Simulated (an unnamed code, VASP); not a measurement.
# Two plane-wave programs on CsCl

```xyz
2
Lattice="4.1400 0.0000 0.0000 0.0000 4.1400 0.0000 0.0000 0.0000 4.1400" Properties=species:S:1:pos:R:3 pbc="T T T"
Cs    0.0000    0.0000    0.0000
Cl    2.0700    2.0700    2.0700
```

Alike in both runs: task single point; functional PBE0; k mesh 6 × 6 × 6; occupations fermi-dirac, width 0.02 eV; no spin polarisation.

|  | VASP | unnamed code |
| --- | --- | --- |
| version | VASP 6.6.1 | unnamed code |
| potentials or method | VASP PAW PBE potentials, release 64 (Cs_sv, Cl) | PAW plane waves |
| plane-wave cutoff (eV) | 400 | 420 |
| valence electrons in the cell | 16 | 16 |

```tsv
	VASP	unnamed code	unnamed code less VASP
gap on the k mesh at the Fermi level (eV)	7.24	7.25	+0.008
pressure (GPa)	0.3	0.4	+0.04
```

The unnamed code's warnings: stress exchange threshold loose, stress scf threshold loose.

Neither program's run includes spin-orbit coupling.

Run times:

- unnamed code: 34 s of wall time on 2 threads of an Intel Xeon Platinum 8488C (Sapphire Rapids), started by `dft run input.yaml --threads 2 --pin off --max-ram 5632MiB --backend cpu --events-out ev --progress --plain --runs-dir out`.

Each time is that of a single run on a shared host, so it is rough. A time includes anything else that the run computed. The unnamed code was a development build.
